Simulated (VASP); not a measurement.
# Mn2RuSe4 (R-3m) in VASP: single point with PBE

Aim: the single point of Mn2RuSe4 with PBE.

All numbers are computed with VASP 6.6.1; they aren't measurements. Logs are shortened: lines on timing, memory, paths and dates and some standing lists are left out, and cuts for length are marked.

### 1 The cell of the first run

It takes space group R-3m (No. 166, trigonal). Conventional cell: a = 5.670 Å, b = 5.670 Å, c = 13.979 Å, α = 90.00°, β = 90.00°, γ = 120.00°. Mn (site symmetry 3m) has 1 Ru at 2.53 Å and 6 Se at 2.69 to 3.28 Å and 3 Mn at 3.30 Å within 3.3 Å. Within 3.3 Å of Ru (site symmetry -3m) lie 2 Mn at 2.53 Å and 6 Se at 2.84 Å. Se (site symmetry -3m) has 6 Se at 2.85 Å and 6 Mn at 3.28 Å within 3.8 Å. Within 3.5 Å of Se (site symmetry 2/m) lie 2 Mn at 2.69 Å and 2 Ru at 2.84 Å and 6 Se at 2.84 to 2.85 Å.

The cell was generated, and may not be a known phase.

### 2 Single point, PBE, collinear spin, ferromagnetic start

The input, INCAR:

```
SYSTEM = Mn2RuSe4
ALGO = Normal ; EDIFF = 1E-7
ENCUT = 520 ; GGA = PE
ISIF = 2 ; ISMEAR = 0
ISPIN = 2 ; LASPH = .TRUE.
LCHARG = .FALSE. ; LMAXMIX = 4
LORBIT = 11 ; LREAL = .FALSE.
LWAVE = .FALSE. ; MAGMOM = 4 4 1 0 0 0 0
NBANDS = 45 ; NELM = 150
PREC = Accurate ; SIGMA = 0.15
```

The input, KPOINTS:

```
k-points
0
G
  2 2 2
  0 0 0
```

The input, POSCAR:

```
Mn2RuSe4
1.0
    2.8350366307      1.6368091619      4.6597677548
   -2.8350366307      1.6368091619      4.6597677548
    0.0000000000     -3.2736183238      4.6597677548
Mn Ru Se
2 1 4
Direct
    0.8189769894      0.8189769894      0.8189769894
    0.1810230106      0.1810230106      0.1810230106
    0.0000000000      0.0000000000      0.0000000000
    0.5000000000      0.5000000000      0.5000000000
    0.5000000000      0.5000000000      0.0000000000
    0.0000000000      0.5000000000      0.5000000000
    0.5000000000      0.0000000000      0.5000000000
```

Potentials or basis: VASP PAW PBE potentials, release 64 (Mn_pv, Ru_pv, Se).

Run with:

```sh
$ cat potpaw_PBE.64/Mn_pv/POTCAR potpaw_PBE.64/Ru_pv/POTCAR potpaw_PBE.64/Se/POTCAR > POTCAR
$ mpirun -np 1 vasp_std > vasp.out
```

OUTCAR:

```text
SYSTEM = Mn2RuSe4
   EDIFF = 1E-7
   ENCUT = 520
   GGA = PE
   ISIF = 2
   ISMEAR = 0
   ISPIN = 2
   LASPH = .TRUE.
   LORBIT = 11
   LREAL = .FALSE.
   NELM = 150
   PREC = Accurate

 ion  position               nearest neighbor table
   1  0.819  0.819  0.819-   3 2.53   6 2.69   7 2.69   5 2.69
   2  0.181  0.181  0.181-   3 2.53   6 2.69   7 2.69   5 2.69
   3  0.000  0.000  0.000-   1 2.53   2 2.53   5 2.84   5 2.84   6 2.84   6 2.84   7 2.84   7 2.84

   4  0.500  0.500  0.500-
   5  0.500  0.500  0.000-   1 2.69   2 2.69   3 2.84   3 2.84
   6  0.000  0.500  0.500-   1 2.69   2 2.69   3 2.84   3 2.84
   7  0.500  0.000  0.500-   1 2.69   2 2.69   3 2.84   3 2.84

  LATTYP: Found a trigonal (rhomboedric) cell.
 ALAT       =     5.6947355038
 COS(alpha) =     0.5043213315

  Lattice vectors:

 A1 = (   2.8350366307,   1.6368091619,   4.6597677548)
 A2 = (  -2.8350366307,   1.6368091619,   4.6597677548)
 A3 = (   0.0000000000,  -3.2736183238,   4.6597677548)

Analysis of symmetry for initial positions (statically):
=====================================================================
 Subroutine PRICEL returns:
 Original cell was already a primitive cell.

 Routine SETGRP: Setting up the symmetry group for a
 trigonal (rhombohedral) supercell.

 Subroutine GETGRP returns: Found 12 space group operations
 (whereof 12 operations were pure point group operations)
 out of a pool of 12 trial point group operations.

The static configuration has the point symmetry D_3d.

Analysis of symmetry for dynamics (positions and initial velocities):
=====================================================================
 Subroutine PRICEL returns:
 Original cell was already a primitive cell.

 Routine SETGRP: Setting up the symmetry group for a
 trigonal (rhombohedral) supercell.

 Subroutine GETGRP returns: Found 12 space group operations
 (whereof 12 operations were pure point group operations)
 out of a pool of 12 trial point group operations.

The dynamic configuration has the point symmetry D_3d.

Analysis of structural, dynamic, and magnetic symmetry:
=====================================================================
 Subroutine PRICEL returns:
 Original cell was already a primitive cell.

 Routine SETGRP: Setting up the symmetry group for a
 trigonal (rhombohedral) supercell.

 Subroutine GETGRP returns: Found 12 space group operations
[... 128 lines left out ...]
   NGX = 21   NGY = 21   NGZ = 21

 number of electron      64.0000002 magnetization       9.0547976

 Free energy of the ion-electron system (eV)
  ---------------------------------------------------
  ext. energy  EPLUGINS =         0.00000000
  ---------------------------------------------------
  free energy    TOTEN  =       -38.16955755 eV

  energy without entropy =      -38.13034423  energy(sigma->0) =      -38.14995089

 E-fermi :   6.8881     XC(G=0): -11.0541

 val. band max:        6.8878340315   @ k =   0.5000   0.5000   0.5000
 cond. band min:       7.0011898865   @ k =   0.0000   0.0000   0.0000
 fundamental gap:      0.1133558549
 Fermi energy:         6.8880702327

 spin component 1

 k-point     1 :       0.0000    0.0000    0.0000
  band No.  band energies     occupation
      1     -43.6085      1.00000
      2     -43.6085      1.00000
      3     -43.5979      1.00000
      4     -43.5979      1.00000
      5     -43.4603      1.00000
      6     -43.4558      1.00000
[... 177 lines left out ...]
     43      10.1036      0.00000
     44      11.0245      0.00000
 Fermi energy:         6.8880702327

 spin component 2

 k-point     1 :       0.0000    0.0000    0.0000
  band No.  band energies     occupation
      1     -39.2998      1.00000
      2     -39.2906      1.00000
      3     -39.2547      1.00000
      4     -39.2547      1.00000
      5     -39.2419      1.00000
      6     -39.2419      1.00000
[... 177 lines left out ...]
     43      11.0165      0.00000
     44      12.1940      0.00000
 [bands above 44 left out]

------------------------ aborting loop because EDIFF is reached ----------------------------------------

  FORCE on cell =-STRESS in cart. coord.  units (eV):
  Direction    XX          YY          ZZ          XY          YZ          ZX
  --------------------------------------------------------------------------------------
  -------------------------------------------------------------------------------------
  Total       -0.1778776     -0.1778776      0.4011862      0.0000000     -0.0000000      0.0000000
  in kB       -2.1966434     -2.1966434      4.9543231      0.0000000     -0.0000000      0.0000000
  external PRESSURE =       0.1870121 kB  Pullay stress =       0.0000000 kB

 VOLUME and BASIS-vectors are now :
 -----------------------------------------------------------------------------
  energy-cutoff  :      520.00
  volume of cell :      129.74
      direct lattice vectors                 reciprocal lattice vectors
     2.835036631  1.636809162  4.659767755     0.176364564  0.101824129  0.071534323
    -2.835036631  1.636809162  4.659767755    -0.176364564  0.101824129  0.071534323
     0.000000000 -3.273618324  4.659767755     0.000000000 -0.203648257  0.071534323

 POSITION                                       TOTAL-FORCE (eV/Angst)
 -----------------------------------------------------------------------------------
      0.00000      0.00000     11.44873        -0.000000      0.000000      0.013020
      0.00000      0.00000      2.53058        -0.000000     -0.000000     -0.013020
      0.00000      0.00000      0.00000        -0.000000      0.000000     -0.000000
      0.00000      0.00000      6.98965        -0.000000      0.000000     -0.000000
      0.00000      1.63681      4.65977         0.000000      0.000000     -0.000000
     -1.41752     -0.81840      4.65977        -0.000000      0.000000     -0.000000
      1.41752     -0.81840      4.65977         0.000000      0.000000      0.000000
 -----------------------------------------------------------------------------------
    total drift:                               -0.000000     -0.000000      0.000000

  FREE ENERGIE OF THE ION-ELECTRON SYSTEM (eV)
  ---------------------------------------------------
  free  energy   TOTEN  =       -38.1695575450 eV

  energy  without entropy=      -38.1303442334  energy(sigma->0) =      -38.14995089

 total charge

# of ion       s       p       d       tot
------------------------------------------
    1        0.285   6.142   4.952  11.380
    2        0.285   6.142   4.952  11.380
    3        0.288   6.094   6.206  12.588
    4        1.536   2.102   0.064   3.702
    5        1.539   2.083   0.096   3.718
    6        1.539   2.083   0.096   3.718
    7        1.539   2.083   0.096   3.718
--------------------------------------------------
tot          7.011  26.731  16.461  50.203

 magnetization (x)

# of ion       s       p       d       tot
------------------------------------------
    1        0.067   0.034   3.976   4.076
    2        0.067   0.034   3.976   4.076
    3       -0.009   0.015   0.162   0.168
    4        0.009   0.026   0.005   0.040
    5        0.008  -0.010   0.003   0.002
    6        0.008  -0.010   0.003   0.002
    7        0.008  -0.010   0.003   0.002
--------------------------------------------------
tot          0.158   0.079   8.128   8.365
```

It took 56 s on 1 thread of Intel Xeon 6975P-C (Granite Rapids), shared host; peak memory 0.32 GiB.

Results:

- Free energy: -38.1696 eV
- Pressure: 0.0 GPa
- Largest force: 0.013 eV/Å
- Net moment: 9.05 μB per cell
- Site moments: Mn +4.08; Ru +0.17; Se +0.04, +0.00 (each value once) μB
- Valence electrons inside the program's atomic spheres: Mn 11.38; Ru 12.59; Se 3.70, 3.72 (each value once)

Forces in eV/Å, atoms in the order of the input:
```
Mn   0.000  0.000  0.013
Mn   0.000  0.000 -0.013
Ru   0.000  0.000  0.000
Se   0.000  0.000  0.000
Se   0.000  0.000  0.000
Se   0.000  0.000  0.000
Se   0.000  0.000  0.000
```

Caveat: the k points lie up to 0.68 Å⁻¹ apart; semilocal functionals often make such compounds metallic where correlation or magnetic order opens a gap, which also shifts bond lengths; the run started ferromagnetic, and an antiferromagnetic order may lie lower in energy.
